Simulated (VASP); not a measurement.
# In2O3 (R-3c) in VASP: single point with PBE

Aim: the single point of In2O3 with PBE.

Program: VASP 6.6.1. These are calculated values, not measurements. Logs are shortened: lines on timing, memory, paths and dates and some standing lists are left out, and cuts for length are marked.

**1. The cell of the first run**

It takes space group R-3c (No. 167, trigonal). The conventional cell has a = 5.508 Å, b = 5.508 Å, c = 14.563 Å, α = 90.00°, β = 90.00°, γ = 120.00°. Within 2.8 Å of In (site symmetry 3) lie 6 O at 2.13 to 2.26 Å. Within 3.2 Å of O (site symmetry 2) lie 4 In at 2.13 to 2.26 Å and 8 O at 2.83 to 3.11 Å.

**2. Single point, PBE, non-collinear spin, zero start, spin-orbit coupling**

Input file INCAR:

```
PREC = Accurate ; ENCUT = 520
EDIFF = 1E-6 ; ISMEAR = -1
SIGMA = 0.02 ; LREAL = False
LASPH = True ; NELM = 150
ALGO = Normal ; ISIF = 2
LWAVE = False ; LCHARG = False
LNONCOLLINEAR = True ; MAGMOM = 0 0 0 0 0 0 0 0 0 0 0 0 0 0 0 0 0 0 0 0 0 0 0 0 0 0 0 0 0 0
LORBIT = 11 ; LSORBIT = True
GGA_COMPAT = False ; LORBMOM = True
GGA = PE ; NBANDS = 108
KPAR = 4
```

Input file KPOINTS:

```
Automatic mesh
0
Gamma
  6 6 6
```

Input file POSCAR:

```
In2O3
1.0
    2.7538188731      1.5899180659      4.8543342334
   -2.7538188731      1.5899180659      4.8543342334
    0.0000000000     -3.1798361371      4.8543342317
In O
4 6
Direct
    0.1429605409      0.1429605409      0.1429605409
    0.3570394591      0.3570394591      0.3570394591
    0.6429605409      0.6429605409      0.6429605409
    0.8570394591      0.8570394591      0.8570394591
    0.9533859860      0.5466140140      0.2500000000
    0.4533859860      0.7500000000      0.0466140140
    0.5466140140      0.2500000000      0.9533859860
    0.2500000000      0.9533859860      0.5466140140
    0.7500000000      0.0466140140      0.4533859860
    0.0466140140      0.4533859860      0.7500000000
```

Potentials or basis: VASP PAW PBE potentials, release 64 (In_d, O).

The run is started by

```bash
$ cat potpaw_PBE.64/In_d/POTCAR potpaw_PBE.64/O/POTCAR > POTCAR
$ mpirun -np 4 vasp_ncl > vasp.out
```

OUTCAR:

```text
PREC = Accurate
   ENCUT = 520
   EDIFF = 1E-6
   ISMEAR = -1
   LREAL = False
   LASPH = True
   NELM = 150
   ISIF = 2
   LNONCOLLINEAR = True
   LORBIT = 11
   LSORBIT = True
   GGA = PE

 ion  position               nearest neighbor table
   1  0.143  0.143  0.143-   9 2.13  10 2.13   6 2.13   7 2.26   8 2.26   5 2.26   2 3.12   4 3.25
                             4 3.25   4 3.25   2 3.62   2 3.62   2 3.62   3 4.00   3 4.00   3 4.00
   2  0.357  0.357  0.357-   6 2.13  10 2.13   9 2.13   8 2.26   7 2.26   5 2.26   1 3.12   3 3.25
                             3 3.25   3 3.25   1 3.62   1 3.62   1 3.62   4 4.00   4 4.00   4 4.00
   3  0.643  0.643  0.643-   7 2.13   5 2.13   8 2.13   9 2.26   6 2.26  10 2.26   4 3.12   2 3.25
                             2 3.25   2 3.25   4 3.62   4 3.62   4 3.62   1 4.00   1 4.00   1 4.00
   4  0.857  0.857  0.857-   8 2.13   5 2.13   7 2.13   6 2.26   9 2.26  10 2.26   3 3.12   1 3.25
                             1 3.25   1 3.25   3 3.62   3 3.62   3 3.62   2 4.00   2 4.00   2 4.00
   5  0.953  0.547  0.250-   3 2.13   4 2.13   1 2.26   2 2.26
   6  0.453  0.750  0.047-   2 2.13   1 2.13   4 2.26   3 2.26
   7  0.547  0.250  0.953-   3 2.13   4 2.13   1 2.26   2 2.26
   8  0.250  0.953  0.547-   4 2.13   3 2.13   2 2.26   1 2.26
   9  0.750  0.047  0.453-   1 2.13   2 2.13   3 2.26   4 2.26
  10  0.047  0.453  0.750-   1 2.13   2 2.13   3 2.26   4 2.26

  LATTYP: Found a trigonal (rhomboedric) cell.
 ALAT       =     5.8030956128
 COS(alpha) =     0.5496177280

  Lattice vectors:

 A1 = (   2.7538188731,   1.5899180659,   4.8543342334)
 A2 = (  -2.7538188731,   1.5899180659,   4.8543342334)
 A3 = (   0.0000000000,  -3.1798361371,   4.8543342317)

Analysis of symmetry for initial positions (statically):
=====================================================================
 Subroutine PRICEL returns:
 Original cell was already a primitive cell.

 Routine SETGRP: Setting up the symmetry group for a
 trigonal (rhombohedral) supercell.

 Subroutine GETGRP returns: Found 12 space group operations
 (whereof  6 operations were pure point group operations)
 out of a pool of 12 trial point group operations.

The static configuration has the point symmetry S_6 .
 The point group associated with its full space group is D_3d.

Analysis of symmetry for dynamics (positions and initial velocities):
=====================================================================
 Subroutine PRICEL returns:
 Original cell was already a primitive cell.

 Routine SETGRP: Setting up the symmetry group for a
 trigonal (rhombohedral) supercell.

 Subroutine GETGRP returns: Found 12 space group operations
 (whereof  6 operations were pure point group operations)
 out of a pool of 12 trial point group operations.

The dynamic configuration has the point symmetry S_6 .
 The point group associated with its full space group is D_3d.

Analysis of structural, dynamic, and magnetic symmetry:
=====================================================================
 Subroutine PRICEL returns:
 Original cell was already a primitive cell.

 Routine SETGRP: Setting up the symmetry group for a
 trigonal (rhombohedral) supercell.

 Subroutine GETGRP returns: Found 12 space group operations
 (whereof  6 operations were pure point group operations)
 out of a pool of 12 trial point group operations.

The overall configuration has the point symmetry S_6 .
 The point group associated with its full space group is D_3d.

 Subroutine INISYM returns: Found 12 space group operations
 (whereof  6 operations are pure point group operations),
 and found     1 'primitive' translations

----------------------------------------------------------------------------------------

                                     Primitive cell

  volume of cell :     127.5237

  direct lattice vectors                    reciprocal lattice vectors
     2.753818873  1.589918066  4.854334233     0.181566044  0.104827205  0.068667158
    -2.753818873  1.589918066  4.854334233    -0.181566044  0.104827205  0.068667158
     0.000000000 -3.179836137  4.854334232     0.000000000 -0.209654409  0.068667157

  length of vectors
     5.803095613  5.803095613  5.803095613     0.220613123  0.220613123  0.220613123

  position of ions in fractional coordinates (direct lattice)
     0.142960541  0.142960541  0.142960541
     0.357039459  0.357039459  0.357039459
     0.642960541  0.642960541  0.642960541
     0.857039459  0.857039459  0.857039459
     0.953385986  0.546614014  0.250000000
     0.453385986  0.750000000  0.046614014
     0.546614014  0.250000000  0.953385986
     0.250000000  0.953385986  0.546614014
     0.750000000  0.046614014  0.453385986
     0.046614014  0.453385986  0.750000000

  ion indices of the primitive-cell ions
   primitive index   ion index
                 1           1
[... 2618 lines left out ...]

  FORCE on cell =-STRESS in cart. coord.  units (eV):
  Direction    XX          YY          ZZ          XY          YZ          ZX
  --------------------------------------------------------------------------------------
  -------------------------------------------------------------------------------------
  Total        5.6238528      5.6238528      5.0107044     -0.0000000      0.0000000      0.0000000
  in kB       70.6567216     70.6567216     62.9532746     -0.0000000      0.0000000      0.0000000
  external PRESSURE =      68.0889059 kB  Pullay stress =       0.0000000 kB

 VOLUME and BASIS-vectors are now :
 -----------------------------------------------------------------------------
  energy-cutoff  :      520.00
  volume of cell :      127.52
      direct lattice vectors                 reciprocal lattice vectors
     2.753818873  1.589918066  4.854334233     0.181566044  0.104827205  0.068667158
    -2.753818873  1.589918066  4.854334233    -0.181566044  0.104827205  0.068667158
     0.000000000 -3.179836137  4.854334232     0.000000000 -0.209654409  0.068667157

 POSITION                                       TOTAL-FORCE (eV/Angst)
 -----------------------------------------------------------------------------------
      0.00000     -0.00000      2.08193        -0.000000      0.000000     -0.098443
      0.00000     -0.00000      5.19957        -0.000000     -0.000000      0.098443
      0.00000     -0.00000      9.36344        -0.000000      0.000000     -0.098443
      0.00000     -0.00000     12.48107        -0.000000     -0.000000      0.098443
      1.12018      1.58992      8.49508         0.006122     -0.000000      0.000000
     -0.81682      1.76506      6.06792         0.003061      0.005302      0.000000
      0.81682     -1.76506      8.49508        -0.003061     -0.005302     -0.000000
     -1.93700      0.17514      8.49508        -0.003061      0.005302      0.000000
      1.93700     -0.17514      6.06792         0.003061     -0.005302     -0.000000
     -1.12018     -1.58992      6.06792        -0.006122     -0.000000      0.000000
 -----------------------------------------------------------------------------------
    total drift:                                0.000000     -0.000000     -0.000000

  FREE ENERGIE OF THE ION-ELECTRON SYSTEM (eV)
  ---------------------------------------------------
  free  energy   TOTEN  =       -55.4763504419 eV

  energy  without entropy=      -55.4763504419  energy(sigma->0) =      -55.47635044

 orbital moment (x)

 # of ion     p       d       tot
 ----------------------------------------
  1        -0.000   0.000   0.000
  2         0.000   0.000   0.000
  3         0.000  -0.000   0.000
  4        -0.000   0.000   0.000
  5        -0.000   0.000  -0.000
  6         0.000   0.000   0.000
  7         0.000   0.000   0.000
  8         0.000   0.000   0.000
  9         0.000   0.000   0.000
 10        -0.000   0.000  -0.000
 ----------------------------------------
            0.000   0.000   0.000

 orbital moment (y)

 # of ion     p       d       tot
 ----------------------------------------
  1        -0.000   0.000   0.000
  2         0.000  -0.000  -0.000
  3         0.000  -0.000  -0.000
  4        -0.000   0.000   0.000
  5        -0.000   0.000  -0.000
  6         0.000   0.000   0.000
  7         0.000   0.000   0.000
  8        -0.000   0.000  -0.000
  9        -0.000   0.000  -0.000
 10         0.000   0.000   0.000
 ----------------------------------------
            0.000   0.000   0.000

 orbital moment (z)

 # of ion     p       d       tot
 ----------------------------------------
  1         0.000  -0.000  -0.000
  2        -0.000   0.000   0.000
  3        -0.000   0.000   0.000
  4         0.000  -0.000  -0.000
  5         0.000   0.000   0.000
  6         0.000   0.000   0.000
  7         0.000   0.000   0.000
  8        -0.000   0.000  -0.000
  9        -0.000   0.000  -0.000
 10         0.000   0.000   0.000
 ----------------------------------------
            0.000  -0.000  -0.000

 Spin-Orbit-Coupling matrix elements

 Ion:    1  E_soc:     -0.0571339
 l=   1
     0.0000000    -0.0034817    -0.0036002
    -0.0034817     0.0000000    -0.0034817
    -0.0036002    -0.0034817     0.0000000
 l=   2
     0.0000000    -0.0011877     0.0000000    -0.0011877    -0.0048268
    -0.0011877     0.0000000    -0.0036275    -0.0011707    -0.0011877
     0.0000000    -0.0036275     0.0000000    -0.0036275     0.0000000
    -0.0011877    -0.0011707    -0.0036275     0.0000000    -0.0011877
    -0.0048268    -0.0011877     0.0000000    -0.0011877     0.0000000
 l=   3
     0.0000000     0.0000000     0.0000000     0.0000000     0.0000000     0.0000000     0.0000000
     0.0000000     0.0000000     0.0000000     0.0000000     0.0000000     0.0000000     0.0000000
     0.0000000     0.0000000     0.0000000     0.0000000     0.0000000     0.0000000     0.0000000
     0.0000000     0.0000000     0.0000000     0.0000000     0.0000000     0.0000000     0.0000000
[... 169 lines left out ...]
 l=   2
     0.0000000     0.0000000     0.0000000     0.0000000     0.0000000
     0.0000000     0.0000000     0.0000000     0.0000000     0.0000000
     0.0000000     0.0000000     0.0000000     0.0000000     0.0000000
     0.0000000     0.0000000     0.0000000     0.0000000     0.0000000
     0.0000000     0.0000000     0.0000000     0.0000000     0.0000000
 l=   3
     0.0000000     0.0000000     0.0000000     0.0000000     0.0000000     0.0000000     0.0000000
     0.0000000     0.0000000     0.0000000     0.0000000     0.0000000     0.0000000     0.0000000
     0.0000000     0.0000000     0.0000000     0.0000000     0.0000000     0.0000000     0.0000000
     0.0000000     0.0000000     0.0000000     0.0000000     0.0000000     0.0000000     0.0000000
     0.0000000     0.0000000     0.0000000     0.0000000     0.0000000     0.0000000     0.0000000
     0.0000000     0.0000000     0.0000000     0.0000000     0.0000000     0.0000000     0.0000000
     0.0000000     0.0000000     0.0000000     0.0000000     0.0000000     0.0000000     0.0000000

 total charge

# of ion       s       p       d       tot
------------------------------------------
    1        0.642   0.647  10.064  11.354
    2        0.642   0.647  10.064  11.354
    3        0.642   0.647  10.064  11.354
    4        0.642   0.647  10.064  11.354
    5        1.564   3.447   0.000   5.011
    6        1.564   3.447   0.000   5.011
    7        1.564   3.447   0.000   5.011
    8        1.564   3.447   0.000   5.011
    9        1.564   3.447   0.000   5.011
   10        1.564   3.447   0.000   5.011
--------------------------------------------------
tot         11.952  23.271  40.257  75.480

 magnetization (x)

# of ion       s       p       d       tot
------------------------------------------
    1        0.000  -0.000   0.000  -0.000
    2        0.000  -0.000  -0.000  -0.000
    3        0.000  -0.000  -0.000  -0.000
    4        0.000  -0.000   0.000  -0.000
    5       -0.000  -0.000   0.000  -0.000
    6        0.000   0.000   0.000   0.000
    7        0.000   0.000   0.000   0.000
    8        0.000   0.000   0.000   0.000
    9        0.000   0.000   0.000   0.000
   10       -0.000  -0.000   0.000  -0.000
--------------------------------------------------
tot         -0.000  -0.000  -0.000  -0.000

 magnetization (y)

# of ion       s       p       d       tot
------------------------------------------
    1        0.000   0.000   0.000   0.000
    2       -0.000  -0.000  -0.000  -0.000
    3       -0.000  -0.000  -0.000  -0.000
    4        0.000   0.000   0.000   0.000
    5        0.000   0.000   0.000   0.000
    6        0.000   0.000   0.000   0.000
    7        0.000   0.000   0.000   0.000
    8       -0.000  -0.000   0.000  -0.000
    9       -0.000  -0.000   0.000  -0.000
   10       -0.000   0.000   0.000  -0.000
--------------------------------------------------
tot          0.000  -0.000  -0.000  -0.000

 magnetization (z)

# of ion       s       p       d       tot
------------------------------------------
    1       -0.000  -0.000  -0.000  -0.000
    2        0.000   0.000   0.000   0.000
    3        0.000   0.000   0.000   0.000
    4       -0.000  -0.000  -0.000  -0.000
    5        0.000   0.000   0.000   0.000
    6        0.000   0.000   0.000   0.000
    7        0.000   0.000   0.000   0.000
    8       -0.000  -0.000   0.000  -0.000
    9       -0.000  -0.000   0.000  -0.000
   10        0.000  -0.000   0.000  -0.000
--------------------------------------------------
tot          0.000  -0.000  -0.000  -0.000
```

Run time: 7.5 min. Hardware: 4 MPI ranks of Intel Xeon Platinum 8259CL at 2.50GHz (Skylake/Cascade Lake), shared host; peak memory 1.1 GiB.

Results:

```
Free energy                                           : -55.4764 eV
Pressure                                              : 6.8 GPa
Largest force                                         : 0.098 eV/Å
Net moment                                            : 0.00 μB per cell
Valence electrons inside the program's atomic spheres : In 11.35; O 5.01
```

Forces on the atoms (eV/Å):
```
In   0.000  0.000 -0.098
In   0.000  0.000  0.098
In   0.000  0.000 -0.098
In   0.000  0.000  0.098
O    0.006  0.000  0.000
O    0.003  0.005  0.000
O   -0.003 -0.005  0.000
O   -0.003  0.005  0.000
O    0.003 -0.005  0.000
O   -0.006  0.000  0.000
```

Moments on the atoms (μB; x, y, z):
```
In  0.00 0.00 0.00
In  0.00 0.00 0.00
In  0.00 0.00 0.00
In  0.00 0.00 0.00
O   0.00 0.00 0.00
O   0.00 0.00 0.00
O   0.00 0.00 0.00
O   0.00 0.00 0.00
O   0.00 0.00 0.00
O   0.00 0.00 0.00
```

Caveat: the cell stands under pressure.
